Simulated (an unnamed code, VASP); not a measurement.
**One calculation of Pb, two programs**

```
Pb
1.0
     3.49993    0.00000    0.00000
    -1.74997    3.03103    0.00000
     0.00000    0.00000    5.71656
Pb
2
Direct
  0.33333 0.66667 0.75000
  0.66667 0.33333 0.25000
```

Alike in both runs: task relaxation of cell and atoms; functional PBE; k mesh 6 × 6 × 4; occupations gaussian, width 0.05 eV; no spin polarisation.

|  | VASP | unnamed code |
| --- | --- | --- |
| version | VASP 6.6.1 | unnamed code |
| potentials or method | VASP PAW PBE potentials, release 64 (Pb_d) | scalar-relativistic, plane waves, PAW |
| plane-wave cutoff (eV) | 500 | 420 |
| valence electrons in the cell | 28 | 28 |

The unnamed code gave:

```
gap on the k mesh at the Fermi level, each at its own relaxed structure (eV)  : none
relaxed volume (Å³/atom)                                                      : 31.99
relaxed length of the cell vector where the two differ most in proportion (Å) : 5.924
```

Question: Estimate VASP's values.

Answer: gap on the k mesh at the Fermi level, each at its own relaxed structure (eV): none; relaxed volume (Å³/atom): 32.08; relaxed length of the cell vector where the two differ most in proportion (Å): 5.826.

A gap of «none» marks a metal or a gap that the smearing closes.

Neither program's run includes spin-orbit coupling.
